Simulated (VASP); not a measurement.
# SbMo (zincblende type) (F-43m) in VASP: relaxation of cell and atoms with PBEsol

Aim: the relaxation of cell and atoms of SbMo (zincblende type) with PBEsol.

Program: VASP 6.6.1. These are calculated values, not measurements. Logs are shortened: lines on timing, memory, paths and dates and some standing lists are left out, and cuts for length are marked.

### 1 The cell of the first run

Symmetry: F-43m, No. 216, cubic system. The conventional cell has a = 5.238 Å, b = 5.238 Å, c = 5.238 Å, α = 90.00°, β = 90.00°, γ = 90.00°. Within 3.0 Å of Mo (site symmetry -43m) lie 4 Sb at 2.27 Å. Within 3.0 Å of Sb (site symmetry -43m) lie 4 Mo at 2.27 Å.

### 2 Relaxation of cell and atoms, PBEsol, target pressure 93 GPa, at which the enthalpy is minimised

File INCAR:

```
SYSTEM = SbMo
ALGO = Normal ; EDIFF = 1E-6
EDIFFG = -0.005 ; ENCUT = 600
GGA = PS ; IBRION = 2
ISIF = 3 ; ISMEAR = -1
LASPH = .True. ; LCHARG = .False.
LREAL = .False. ; LWAVE = .False.
NELM = 80 ; NSW = 32
PREC = Accurate ; PSTRESS = 930.0
SIGMA = 0.08
```

File KPOINTS:

```
k-points
0
Gamma
  12 12 12
  0 0 0
```

File POSCAR:

```
SbMo
1.0
    0.0000000000      2.6187739154      2.6187739154
    2.6187739154      0.0000000000      2.6187739154
    2.6187739154      2.6187739154      0.0000000000
Mo Sb
1 1
Direct
    0.0000000000      0.0000000000      0.0000000000
    0.2500000000      0.2500000000      0.2500000000
```

Potentials or basis: VASP PAW PBE potentials, release 64 (Mo_sv, Sb).

On the command line:

```bash
> cat potpaw_PBE.64/Mo_sv/POTCAR potpaw_PBE.64/Sb/POTCAR > POTCAR
> mpirun -np 1 vasp_std > vasp.out
```

OUTCAR:

```text
SYSTEM = SbMo
   EDIFF = 1E-6
   EDIFFG = -0.005
   ENCUT = 600
   GGA = PS
   IBRION = 2
   ISIF = 3
   ISMEAR = -1
   LASPH = .True.
   LREAL = .False.
   NELM = 80
   NSW = 32
   PREC = Accurate
   PSTRESS = 930.0

 ion  position               nearest neighbor table
   1  0.000  0.000  0.000-   2 2.27   2 2.27   2 2.27   2 2.27
   2  0.250  0.250  0.250-   1 2.27   1 2.27   1 2.27   1 2.27

  LATTYP: Found a face centered cubic cell.
 ALAT       =     5.2375478308

  Lattice vectors:

 A1 = (   0.0000000000,   2.6187739154,   2.6187739154)
 A2 = (   2.6187739154,   0.0000000000,   2.6187739154)
 A3 = (   2.6187739154,   2.6187739154,   0.0000000000)

Analysis of symmetry for initial positions (statically):
=====================================================================
 Subroutine PRICEL returns:
 Original cell was already a primitive cell.

 Routine SETGRP: Setting up the symmetry group for a
 face centered cubic supercell.

 Subroutine GETGRP returns: Found 24 space group operations
 (whereof 24 operations were pure point group operations)
 out of a pool of 48 trial point group operations.

The static configuration has the point symmetry T_d .

Analysis of symmetry for dynamics (positions and initial velocities):
=====================================================================
 Subroutine PRICEL returns:
 Original cell was already a primitive cell.

 Routine SETGRP: Setting up the symmetry group for a
 face centered cubic supercell.

 Subroutine GETGRP returns: Found 24 space group operations
 (whereof 24 operations were pure point group operations)
 out of a pool of 48 trial point group operations.

The dynamic configuration has the point symmetry T_d .

 Subroutine INISYM returns: Found 24 space group operations
 (whereof 24 operations are pure point group operations),
 and found     1 'primitive' translations

----------------------------------------------------------------------------------------

                                     Primitive cell

  volume of cell :      35.9190

  direct lattice vectors                    reciprocal lattice vectors
     0.000000000  2.618773915  2.618773915    -0.190929044  0.190929044  0.190929044
     2.618773915  0.000000000  2.618773915     0.190929044 -0.190929044  0.190929044
     2.618773915  2.618773915  0.000000000     0.190929044  0.190929044 -0.190929044

  length of vectors
     3.703505588  3.703505588  3.703505588     0.330698805  0.330698805  0.330698805

  position of ions in fractional coordinates (direct lattice)
     0.000000000  0.000000000  0.000000000
     0.250000000  0.250000000  0.250000000

  ion indices of the primitive-cell ions
   primitive index   ion index
                 1           1
                 2           2

----------------------------------------------------------------------------------------

 KPOINTS: k-points

Automatic generation of k-mesh.
 Grid dimensions read from file:
 generate k-points for:   12   12   12

 Generating k-lattice:

  Cartesian coordinates                     Fractional coordinates (reciprocal lattice)
    -0.015910754  0.015910754  0.015910754     0.083333333  0.000000000  0.000000000
     0.015910754 -0.015910754  0.015910754     0.000000000  0.083333333  0.000000000
     0.015910754  0.015910754 -0.015910754     0.000000000  0.000000000  0.083333333

  Length of vectors
     0.027558234  0.027558234  0.027558234

  Shift w.r.t. Gamma in fractional coordinates (k-lattice)
     0.000000000  0.000000000  0.000000000

 Subroutine IBZKPT returns following result:
 ===========================================

 Found     72 irreducible k-points:

 Following reciprocal coordinates:
            Coordinates               Weight
  0.000000  0.000000  0.000000      1.000000
  0.083333  0.000000  0.000000      8.000000
  0.166667  0.000000  0.000000      8.000000
  0.250000  0.000000  0.000000      8.000000
  0.333333  0.000000  0.000000      8.000000
  0.416667  0.000000  0.000000      8.000000
[... 16 lines left out ...]
  0.500000  0.166667  0.000000     24.000000
 -0.416667  0.166667  0.000000     24.000000
 [... further k-points ...]
   k-points           NKPTS =     72   k-points in BZ     NKDIM =     72   number of bands    NBANDS=     13
   number of dos      NEDOS =    301   number of ions     NIONS =      2
   total plane-waves  NPLWV =  27000
   dimension x,y,z NGX =    30 NGY =   30 NGZ =   30
   dimension x,y,z NGXF=    60 NGYF=   60 NGZF=   60
   ions per type =               1   1
   NGX,Y,Z   is equivalent  to a cutoff of  13.47, 13.47, 13.47 a.u.
   NGXF,Y,Z  is equivalent  to a cutoff of  26.93, 26.93, 26.93 a.u.
 SYSTEM =  SbMo
   PREC   = accura    normal or accurate (medium, high low for compatibility)
   ISTART =      0    job   : 0-new  1-cont  2-samecut
   ICHARG =      2    charge: 1-file 2-atom 10-const
   ISPIN  =      1    spin polarized calculation?
   LNONCOLLINEAR =      F non collinear calculations
   LSORBIT =      F    spin-orbit coupling
   LASPH  =      T    aspherical Exc in radial PAW
   ENCUT  =  600.0 eV  44.10 Ry    6.64 a.u.   7.40  7.40  7.40*2*pi/ulx,y,z
   NELM   =     80;   NELMIN=  2; NELMDL= -5     # of ELM steps
   EDIFF  = 0.1E-05   stopping-criterion for ELM
   LREAL  =      F    real-space projection
   EDIFFG = -.5E-02   stopping-criterion for IOM
   NSW    =     32    number of steps for IOM
   IBRION =      2    ionic relax: 0-MD 1-quasi-New 2-CG
   NFREE  =      1    steps in history (QN), initial steepest desc. (CG)
   ISIF   =      3    stress and relaxation
   ISYM   =      2    0-nonsym 1-usesym 2-fastsym
   POTIM  = 0.5000    time-step for ionic-motion
   TEBEG  =    0.0;   TEEND  =   0.0 temperature during run
   PSTRESS=  930.0 pullay stress
   NELECT =      19.0000    total number of electrons
   NUPDOWN=      -1.0000    fix difference up-down
   EMIN   =  10.00;   EMAX   =-10.00  energy-range for DOS
   EFERMI =   0.00;   METHOD = LEGACY
   ISMEAR =    -1;   SIGMA  =   0.08  broadening in eV -4-tet -1-fermi 0-gaus
   EFERMI_NEDOS =   21; number of points for ismear=-14 and -15
   IALGO  =     38    algorithm
   IMIX   =      4    mixing-type and parameters
     AMIX     =   0.40;   BMIX     =  1.00
     AMIX_MAG =   1.60;   BMIX_MAG =  1.00
  volume/ion in A,a.u.               =      17.96       121.20
  Fermi-wavevector in a.u.,A,eV,Ry     =   1.323990  2.501978 23.850325  1.752949
  Thomas-Fermi vector in A             =   2.453558
   LORBIT       =      0    0 simple, 1 ext, 2 COOP (PROOUT), +10 PAW based schemes
   GGA     = PS    functional components
   LHFCALC =     F    Hartree Fock is set to
   AEXX    =    0.0000 exact exchange contribution
   IVDW    =     0    specifies the selected vdW correction
   LEPSILON=     F    determine dielectric tensor
   LRPA    =     F    only Hartree local field effects (RPA)
 conjugate gradient relaxation of ions
 non-spin polarized calculation
  energy-cutoff  :      600.00
  volume of cell :       35.92
 maximum number of plane-waves:      1243
 NGX is ok and might be reduce to    30

--------------------------------------- Ionic step        1  -------------------------------------------

 number of electron      19.0000000 magnetization

 Free energy of the ion-electron system (eV)
  ---------------------------------------------------
  ext. energy  EPLUGINS =         0.00000000
  ---------------------------------------------------
  free energy    TOTEN  =        -9.77347849 eV

  energy without entropy =       -9.69768052  energy(sigma->0) =       -9.73557950

------------------------ aborting loop because EDIFF is reached ----------------------------------------

  FORCE on cell =-STRESS in cart. coord.  units (eV):
  Direction    XX          YY          ZZ          XY          YZ          ZX
  --------------------------------------------------------------------------------------
  -------------------------------------------------------------------------------------
  Total       20.7579843     20.7579843     20.7579843     -0.0000000      0.0000000      0.0000000
  in kB      925.9163380    925.9163380    925.9163380     -0.0000000      0.0000000      0.0000000
  external PRESSURE =      -4.0836620 kB  Pullay stress =     930.0000000 kB

 VOLUME and BASIS-vectors are now :
 -----------------------------------------------------------------------------
  energy-cutoff  :      600.00
  volume of cell :       35.92
      direct lattice vectors                 reciprocal lattice vectors
     0.000000000  2.618773915  2.618773915    -0.190929044  0.190929044  0.190929044
     2.618773915  0.000000000  2.618773915     0.190929044 -0.190929044  0.190929044
     2.618773915  2.618773915  0.000000000     0.190929044  0.190929044 -0.190929044
[... 46 lines left out ...]
  FREE ENERGIE OF THE ION-ELECTRON SYSTEM (eV)
  ---------------------------------------------------
  free  energy   TOTEN  =        -9.6342391561 eV

  energy  without entropy=       -9.5591957692  energy(sigma->0) =       -9.59671746

  enthalpy is  TOTEN    =        11.0774729116 eV   P V=       20.7117120677

--------------------------------------- Ionic step        3  -------------------------------------------

 number of electron      19.0000000 magnetization

 Free energy of the ion-electron system (eV)
  ---------------------------------------------------
  ext. energy  EPLUGINS =         0.00000000
  ---------------------------------------------------
  free energy    TOTEN  =        -9.75277888 eV

  energy without entropy =       -9.67709157  energy(sigma->0) =       -9.71493522

 E-fermi :  11.5102     XC(G=0): -12.0635

 val. band max:       11.5064789711   @ k =  -0.3333   0.2500   0.0833
 cond. band min:      11.5104490854   @ k =   0.4167   0.1667   0.0000
 fundamental gap:      0.0039701143
 Fermi energy:        11.5102374283

 k-point     1 :       0.0000    0.0000    0.0000
  band No.  band energies     occupation
      1     -48.4509      2.00000
      2     -22.7810      2.00000
      3     -22.7810      2.00000
      4     -22.7810      2.00000
      5      -0.6181      2.00000
      6       7.5870      2.00000
      7       7.5870      2.00000
      8       7.5870      2.00000
      9      11.1324      1.98237
     10      11.1324      1.98237
     11      17.3659      0.00000
     12      19.3618      0.00000
     13      19.3618      0.00000

 k-point     2 :       0.0833    0.0000    0.0000
  band No.  band energies     occupation
      1     -48.4490      2.00000
      2     -22.7981      2.00000
      3     -22.7837      2.00000
      4     -22.7837      2.00000
      5      -0.5005      2.00000
      6       7.4608      2.00000
      7       7.6429      2.00000
      8       7.6429      2.00000
      9      11.0780      1.99103
     10      11.0780      1.99103
     11      17.5732      0.00000
[... 339 lines left out ...]
 k-point    24 :      -0.4167    0.1667    0.0000
  band No.  band energies     occupation
      1     -48.4201      2.00000
      2     -23.0203      2.00000
      3     -22.8580      2.00000
      4     -22.8310      2.00000
      5       1.6919      2.00000
      6       6.6712      2.00000
      7       7.7433      2.00000
      8       8.3849      2.00000
      9      11.2786      1.89527
     10      11.4486      1.36702
     11      12.3355      0.00007
     12      15.6301      0.00000
     13      16.5681      0.00000

 [... further k-points ...]

------------------------ aborting loop because EDIFF is reached ----------------------------------------

  FORCE on cell =-STRESS in cart. coord.  units (eV):
  Direction    XX          YY          ZZ          XY          YZ          ZX
  --------------------------------------------------------------------------------------
  -------------------------------------------------------------------------------------
  Total       20.8363327     20.8363327     20.8363327      0.0000000      0.0000000      0.0000000
  in kB      930.3366868    930.3366868    930.3366868      0.0000000      0.0000000      0.0000000
  external PRESSURE =       0.3366868 kB  Pullay stress =     930.0000000 kB

 VOLUME and BASIS-vectors are now :
 -----------------------------------------------------------------------------
  energy-cutoff  :      600.00
  volume of cell :       35.88
      direct lattice vectors                 reciprocal lattice vectors
    -0.000000000  2.617905151  2.617905151    -0.190992405  0.190992405  0.190992405
     2.617905151  0.000000000  2.617905151     0.190992405 -0.190992405  0.190992405
     2.617905151  2.617905151  0.000000000     0.190992405  0.190992405 -0.190992405

 POSITION                                       TOTAL-FORCE (eV/Angst)
 -----------------------------------------------------------------------------------
      0.00000      0.00000      0.00000        -0.000000      0.000000     -0.000000
      1.30895      1.30895      1.30895         0.000000     -0.000000      0.000000
 -----------------------------------------------------------------------------------
    total drift:                               -0.000000     -0.000000     -0.000000

  FREE ENERGIE OF THE ION-ELECTRON SYSTEM (eV)
  ---------------------------------------------------
  free  energy   TOTEN  =        -9.7527788826 eV

  energy  without entropy=       -9.6770915662  energy(sigma->0) =       -9.71493522

  enthalpy is  TOTEN    =        11.0760131971 eV   P V=       20.8287920797

 reached required accuracy - stopping structural energy minimisation
```

It took 68 s on 1 thread of Intel Xeon Platinum 8488C (Sapphire Rapids), shared host; peak memory 0.21 GiB.

What came out:

```
Free energy                                                : -9.7528 eV
Relaxed volume                                             : 17.94 Å³/atom
Relaxed cell                                               : a = 3.702 Å, b = 3.702 Å, c = 3.702 Å, α = 60.00°, β = 60.00°, γ = 60.00°
Space group after relaxing (to 0.1 Å)                      : F-43m (No. 216)
Energy change on relaxing (the run minimises the enthalpy) : +10.3 meV/atom
Ionic steps                                                : 3
Pressure after relaxing                                    : 93.0 GPa
Band gap on the k mesh                                     : zero (an odd number of electrons rules out a gap without spin polarisation)
```

Step by step:
| step | energy change (eV) | largest force (eV/Å) | pressure (GPa) | volume (Å³) |
| --- | --- | --- | --- | --- |
| 1 | 0.0000 | 0.0000 | 92.59 | 35.92 |
| 2 | 0.1392 | 0.0000 | 95.33 | 35.68 |
| 3 | 0.0207 | 0.0000 | 93.03 | 35.88 |

Final structure:
```cif
data_structure
_symmetry_space_group_name_H-M 'P 1'
_symmetry_Int_Tables_number 1
_cell_length_a 3.7023
_cell_length_b 3.7023
_cell_length_c 3.7023
_cell_angle_alpha 60.000
_cell_angle_beta 60.000
_cell_angle_gamma 60.000
_cell_volume 35.88
loop_
_atom_site_label
_atom_site_type_symbol
_atom_site_fract_x
_atom_site_fract_y
_atom_site_fract_z
_atom_site_occupancy
Mo1 Mo 0.00000 0.00000 0.00000 1
Sb1 Sb 0.25000 0.25000 0.25000 1
```

Levels at points of the mesh, in eV from the Fermi level:
```
           k point  band 7  band 8  band 9  band 10  band 11  band 12
(0.00, 0.00, 0.00)   -3.92   -3.92   -0.38    -0.38     5.86     7.85
(0.50, 0.00, 0.00)   -3.44   -3.44    0.03     0.03     0.84     5.30
(0.50, 0.50, 0.00)   -1.87   -1.32   -1.32     0.04     1.40     1.40
```

Caveat: the cell is relaxed towards a set pressure, so the run minimises the enthalpy, not the energy; the PAW data sets were made with another functional, which shifts forces and pressure a little; spin-orbit coupling is left out, which moves the levels of the heavy elements; an odd number of electrons without spin polarisation forces a metal; a magnetic or distorted state may lie lower.
